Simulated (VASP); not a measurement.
Be2Sn, 3 atoms in the cell. It takes space group Fm-3m (No. 225, cubic). Conventional cell: a = 5.803 Å, b = 5.803 Å, c = 5.803 Å, α = 90.00°, β = 90.00°, γ = 90.00°. Sn (site symmetry m-3m) has 8 Be at 2.51 Å within 3.3 Å. Within 3.3 Å of Be (site symmetry -43m) lie 4 Sn at 2.51 Å and 6 Be at 2.90 Å. 

* Program: VASP 6.6.1
* Task: single point
* Functional: PBE
* Potentials or basis: VASP PAW PBE potentials, release 64 (Sn_d, Be)
* Cutoff: 600 eV
* k mesh: 6 × 6 × 6
* Occupations: fermi-dirac, width 0.02 eV
* Spin: non-collinear spin, zero start, spin-orbit coupling
* Starting moments: [[0.0, 0.0, 0.0], [0.0, 0.0, 0.0], [0.0, 0.0, 0.0]] μB
* Dipole correction: no
* Further INCAR settings: ALGO = Normal; EDIFF = 1e-06; NBANDS = 31

Potentials or basis: VASP PAW PBE potentials, release 64 (Sn_d, Be).

The run is started by

```sh
$ cat potpaw_PBE.64/Sn_d/POTCAR potpaw_PBE.64/Be/POTCAR > POTCAR
$ mpirun -np 1 vasp_ncl > vasp.out
```

Hardware: 1 thread of Intel Xeon 8481C, on a shared host.

Estimate the wall time of this run.

Run time: 2.2 min on 1 thread of Intel Xeon 8481C, with other jobs on the host, peak memory 0.38 GiB. Counts: scf iterations 13, k points 16.
